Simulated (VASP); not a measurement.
# Si2N (Cmm2) in VASP: single point with PBE

Aim: the single point of Si2N with PBE.

All numbers are computed with VASP 6.6.1; they aren't measurements. Logs are shortened: lines on timing, memory, paths and dates and some standing lists are left out, and cuts for length are marked.

## 1. The cell of the first run

Symmetry: Cmm2, No. 35, orthorhombic system. The conventional cell has a = 2.758 Å, b = 5.126 Å, c = 5.545 Å, α = 90.00°, β = 90.00°, γ = 90.00°. Within 2.4 Å of Si (site symmetry mm2) lie 1 N at 1.78 Å. Within 2.3 Å of Si (site symmetry mm2) lie 2 N at 1.76 Å. N (site symmetry mm2) has 3 Si at 1.76 to 1.78 Å within 2.3 Å.

The cell was generated, and may not be a known phase.

## 2. Single point, PBE

Contents of INCAR:

```
PREC = Accurate
ENCUT = 600
EDIFF = 1E-6
ISMEAR = 0
SIGMA = 0.2
LREAL = False
LASPH = True
NELM = 120
ALGO = Normal
ISIF = 2
LWAVE = False
LCHARG = False
GGA = PE
NBANDS = 14
GGA_COMPAT = False
```

Contents of KPOINTS:

```
regular mesh
0
Gamma
  8 8 4
```

Contents of POSCAR:

```
Si2N
1.0
    1.3791931127     -2.5630841693      0.0000000000
    1.3791931127      2.5630841693      0.0000000000
    0.0000000000      0.0000000000      5.5446174175
Si N
2 1
Direct
    0.0000000000      0.0000000000      0.8172176788
    0.5000000000      0.5000000000      0.3359715177
    0.0000000000      0.0000000000      0.1381770335
```

Potentials or basis: VASP PAW PBE potentials, release 64 (Si, N).

Run with:

```sh
cat potpaw_PBE.64/Si/POTCAR potpaw_PBE.64/N/POTCAR > POTCAR
mpirun -np 1 vasp_std > vasp.out
```

OUTCAR:

```text
PREC = Accurate
   ENCUT = 600
   EDIFF = 1E-6
   ISMEAR = 0
   LREAL = False
   LASPH = True
   NELM = 120
   ISIF = 2
   GGA = PE

 ion  position               nearest neighbor table
   1  0.000  0.000  0.817-   3 1.78   2 3.00   2 3.00
   2  0.500  0.500  0.336-   3 1.76   3 1.76   1 3.00   1 3.00
   3  0.000  0.000  0.138-   2 1.76   2 1.76   1 1.78

  LATTYP: Found a base centered orthorhombic cell.
 ALAT       =     2.7583862254
 B/A-ratio  =     1.8583939738
 C/A-ratio  =     2.0100946584

  Lattice vectors:

 A1 = (   1.3791931127,  -2.5630841693,   0.0000000000)
 A2 = (   1.3791931127,   2.5630841693,   0.0000000000)
 A3 = (   0.0000000000,   0.0000000000,   5.5446174175)

Analysis of symmetry for initial positions (statically):
=====================================================================
 Subroutine PRICEL returns:
 Original cell was already a primitive cell.

 Routine SETGRP: Setting up the symmetry group for a
 base centered orthorhombic supercell.

 Subroutine GETGRP returns: Found  4 space group operations
 (whereof  4 operations were pure point group operations)
 out of a pool of  8 trial point group operations.

The static configuration has the point symmetry C_2v.

Analysis of symmetry for dynamics (positions and initial velocities):
=====================================================================
 Subroutine PRICEL returns:
 Original cell was already a primitive cell.

 Routine SETGRP: Setting up the symmetry group for a
 base centered orthorhombic supercell.

 Subroutine GETGRP returns: Found  4 space group operations
 (whereof  4 operations were pure point group operations)
 out of a pool of  8 trial point group operations.

The dynamic configuration has the point symmetry C_2v.

 Subroutine INISYM returns: Found  4 space group operations
 (whereof  4 operations are pure point group operations),
 and found     1 'primitive' translations

----------------------------------------------------------------------------------------

                                     Primitive cell

  volume of cell :      39.2003

  direct lattice vectors                    reciprocal lattice vectors
     1.379193113 -2.563084169  0.000000000     0.362530813 -0.195077480  0.000000000
     1.379193113  2.563084169  0.000000000     0.362530813  0.195077480  0.000000000
     0.000000000  0.000000000  5.544617417     0.000000000  0.000000000  0.180355095

  length of vectors
     2.910596863  2.910596863  5.544617417     0.411684118  0.411684118  0.180355095

  position of ions in fractional coordinates (direct lattice)
     0.000000000  0.000000000  0.817217679
     0.500000000  0.500000000  0.335971518
     0.000000000  0.000000000  0.138177033

  ion indices of the primitive-cell ions
   primitive index   ion index
                 1           1
                 2           2
                 3           3

----------------------------------------------------------------------------------------

 KPOINTS: regular mesh

Automatic generation of k-mesh.
 Grid dimensions read from file:
 generate k-points for:    8    8    4

 Generating k-lattice:

  Cartesian coordinates                     Fractional coordinates (reciprocal lattice)
     0.045316352 -0.024384685  0.000000000     0.125000000 -0.000000000  0.000000000
     0.045316352  0.024384685  0.000000000    -0.000000000  0.125000000  0.000000000
     0.000000000  0.000000000  0.045088774     0.000000000  0.000000000  0.250000000

  Length of vectors
     0.051460515  0.051460515  0.045088774

  Shift w.r.t. Gamma in fractional coordinates (k-lattice)
     0.000000000  0.000000000  0.000000000

 Subroutine IBZKPT returns following result:
 ===========================================

 Found     63 irreducible k-points:

 Following reciprocal coordinates:
            Coordinates               Weight
  0.000000  0.000000  0.000000      1.000000
  0.125000  0.000000  0.000000      4.000000
  0.250000  0.000000  0.000000      4.000000
  0.375000 -0.000000  0.000000      4.000000
  0.500000  0.000000  0.000000      2.000000
  0.125000  0.125000  0.000000      2.000000
[... 16 lines left out ...]
  0.125000  0.000000  0.250000      8.000000
  0.250000  0.000000  0.250000      8.000000
 [... further k-points ...]
   k-points           NKPTS =     63   k-points in BZ     NKDIM =     63   number of bands    NBANDS=     14
   number of dos      NEDOS =    301   number of ions     NIONS =      3
   total plane-waves  NPLWV =  27648
   dimension x,y,z NGX =    24 NGY =   24 NGZ =   48
   dimension x,y,z NGXF=    48 NGYF=   48 NGZF=   96
   ions per type =               2   1
   NGX,Y,Z   is equivalent  to a cutoff of  13.71, 13.71, 14.39 a.u.
   NGXF,Y,Z  is equivalent  to a cutoff of  27.42, 27.42, 28.78 a.u.
 SYSTEM =  unknown system
   PREC   = accura    normal or accurate (medium, high low for compatibility)
   ISTART =      0    job   : 0-new  1-cont  2-samecut
   ICHARG =      2    charge: 1-file 2-atom 10-const
   ISPIN  =      1    spin polarized calculation?
   LNONCOLLINEAR =      F non collinear calculations
   LSORBIT =      F    spin-orbit coupling
   LASPH  =      T    aspherical Exc in radial PAW
   ENCUT  =  600.0 eV  44.10 Ry    6.64 a.u.   5.81  5.81 11.07*2*pi/ulx,y,z
   NELM   =    120;   NELMIN=  2; NELMDL= -5     # of ELM steps
   EDIFF  = 0.1E-05   stopping-criterion for ELM
   LREAL  =      F    real-space projection
   EDIFFG = 0.1E-04   stopping-criterion for IOM
   NSW    =      0    number of steps for IOM
   IBRION =     -1    ionic relax: 0-MD 1-quasi-New 2-CG
   NFREE  =      0    steps in history (QN), initial steepest desc. (CG)
   ISIF   =      2    stress and relaxation
   ISYM   =      2    0-nonsym 1-usesym 2-fastsym
   POTIM  = 0.5000    time-step for ionic-motion
   TEBEG  =    0.0;   TEEND  =   0.0 temperature during run
   PSTRESS=    0.0 pullay stress
   NELECT =      13.0000    total number of electrons
   NUPDOWN=      -1.0000    fix difference up-down
   EMIN   =  10.00;   EMAX   =-10.00  energy-range for DOS
   EFERMI =   0.00;   METHOD = LEGACY
   ISMEAR =     0;   SIGMA  =   0.20  broadening in eV -4-tet -1-fermi 0-gaus
   EFERMI_NEDOS =   21; number of points for ismear=-14 and -15
   IALGO  =     38    algorithm
   IMIX   =      4    mixing-type and parameters
     AMIX     =   0.40;   BMIX     =  1.00
     AMIX_MAG =   1.60;   BMIX_MAG =  1.00
  volume/ion in A,a.u.               =      13.07        88.18
  Fermi-wavevector in a.u.,A,eV,Ry     =   1.133164  2.141369 17.470706  1.284061
  Thomas-Fermi vector in A             =   2.269866
   LORBIT       =      0    0 simple, 1 ext, 2 COOP (PROOUT), +10 PAW based schemes
   GGA     = PE    functional components
   LHFCALC =     F    Hartree Fock is set to
   AEXX    =    0.0000 exact exchange contribution
   IVDW    =     0    specifies the selected vdW correction
   LEPSILON=     F    determine dielectric tensor
   LRPA    =     F    only Hartree local field effects (RPA)
 non-spin polarized calculation
 Gauss-broadening in eV      SIGMA  =   0.20
  energy-cutoff  :      600.00
  volume of cell :       39.20
 maximum number of plane-waves:      1330
   NGX = 11   NGY = 11   NGZ = 23

 number of electron      13.0000001 magnetization

 Free energy of the ion-electron system (eV)
  ---------------------------------------------------
  ext. energy  EPLUGINS =         0.00000000
  ---------------------------------------------------
  free energy    TOTEN  =       -18.77196641 eV

  energy without entropy =      -18.75383673  energy(sigma->0) =      -18.76290157

 E-fermi :   7.9215     XC(G=0): -10.8476

 val. band max:        7.8712137201   @ k =   0.2500   0.2500   0.2500
 cond. band min:       7.9224790446   @ k =   0.5000   0.3750   0.2500
 fundamental gap:      0.0512653245
 Fermi energy:         7.9215343070

 k-point     1 :       0.0000    0.0000    0.0000
  band No.  band energies     occupation
      1     -10.2437      2.00000
      2      -2.8704      2.00000
      3      -1.4094      2.00000
      4       4.9180      2.00000
      5       6.6694      2.00000
      6       6.7914      2.00000
      7      10.2321      0.00000
      8      14.3885      0.00000
      9      16.5256      0.00000
     10      16.6191      0.00000
     11      17.6341      0.00000
     12      17.9946      0.00000
     13      18.9130      0.00000
     14      19.6124      0.00000

 k-point     2 :       0.1250    0.0000    0.0000
  band No.  band energies     occupation
      1      -9.9873      2.00000
      2      -2.5501      2.00000
      3      -1.1021      2.00000
      4       3.9194      2.00000
      5       6.3381      2.00000
      6       6.8450      2.00000
      7      10.8369      0.00000
      8      14.3124      0.00000
      9      14.9657      0.00000
     10      15.4309      0.00000
     11      15.5512      0.00000
     12      17.4866      0.00000
     13      18.6958      0.00000
     14      19.6863      0.00000

 k-point     3 :       0.2500    0.0000    0.0000
  band No.  band energies     occupation
      1      -9.2732      2.00000
      2      -1.6409      2.00000
      3      -0.3269      2.00000
      4       2.0384      2.00000
      5       5.8187      2.00000
      6       6.7680      2.00000
      7      10.7530      0.00000
      8      11.4750      0.00000
      9      13.2776      0.00000
     10      14.1853      0.00000
     11      14.3003      0.00000
     12      16.7532      0.00000
     13      18.3421      0.00000
     14      18.6766      0.00000
[... 324 lines left out ...]
 k-point    23 :       0.1250    0.0000    0.2500
  band No.  band energies     occupation
      1      -9.9616      2.00000
      2      -3.2924      2.00000
      3       0.2562      2.00000
      4       3.8665      2.00000
      5       5.3949      2.00000
      6       6.4434      2.00000
      7      11.5645      0.00000
      8      14.1672      0.00000
      9      14.9296      0.00000
     10      15.4034      0.00000
     11      15.6569      0.00000
     12      18.0835      0.00000
     13      19.0336      0.00000
     14      19.5482      0.00000

 k-point    24 :       0.2500    0.0000    0.2500
  band No.  band energies     occupation
      1      -9.2522      2.00000
      2      -2.3166      2.00000
      3       0.7095      2.00000
      4       2.2120      2.00000
      5       5.5586      2.00000
      6       6.1976      2.00000
      7      10.1664      0.00000
      8      11.6722      0.00000
      9      13.4449      0.00000
     10      14.1137      0.00000
     11      15.1940      0.00000
     12      16.6065      0.00000
     13      18.3368      0.00000
     14      19.2009      0.00000

 [... further k-points ...]

------------------------ aborting loop because EDIFF is reached ----------------------------------------

  FORCE on cell =-STRESS in cart. coord.  units (eV):
  Direction    XX          YY          ZZ          XY          YZ          ZX
  --------------------------------------------------------------------------------------
  -------------------------------------------------------------------------------------
  Total       -0.0740982      0.0217387     -0.0766875      0.0000000      0.0000000      0.0000000
  in kB       -3.0285078      0.8884929     -3.1343360      0.0000000      0.0000000      0.0000000
  external PRESSURE =      -1.7581170 kB  Pullay stress =       0.0000000 kB

 VOLUME and BASIS-vectors are now :
 -----------------------------------------------------------------------------
  energy-cutoff  :      600.00
  volume of cell :       39.20
      direct lattice vectors                 reciprocal lattice vectors
     1.379193113 -2.563084169  0.000000000     0.362530813 -0.195077480  0.000000000
     1.379193113  2.563084169  0.000000000     0.362530813  0.195077480  0.000000000
     0.000000000  0.000000000  5.544617417     0.000000000  0.000000000  0.180355095

 POSITION                                       TOTAL-FORCE (eV/Angst)
 -----------------------------------------------------------------------------------
      0.00000      0.00000      4.53116        -0.000000      0.000000      0.088909
      1.37919      0.00000      1.86283         0.000000      0.000000     -0.050062
      0.00000      0.00000      0.76614        -0.000000      0.000000     -0.038847
 -----------------------------------------------------------------------------------
    total drift:                                0.000000     -0.000000     -0.000588

  FREE ENERGIE OF THE ION-ELECTRON SYSTEM (eV)
  ---------------------------------------------------
  free  energy   TOTEN  =       -18.7719664114 eV

  energy  without entropy=      -18.7538367290  energy(sigma->0) =      -18.76290157
```

It took 20 s on 1 thread of Intel Xeon 8481C, shared host; peak memory 0.18 GiB.

What came out:

| Property | Result |
| --- | --- |
| Free energy | -18.7720 eV |
| Pressure | -0.2 GPa |
| Largest force | 0.089 eV/Å |
| Band gap on the k mesh | zero (an odd number of electrons rules out a gap without spin polarisation) |

Forces on the atoms (eV/Å):
```
Si   0.000  0.000  0.089
Si   0.000  0.000 -0.050
N    0.000  0.000 -0.039
```

Caveat: an odd number of electrons without spin polarisation forces a metal; a magnetic or distorted state may lie lower.

The gap in the log of VASP goes by the Fermi energy; the results here count the filled bands.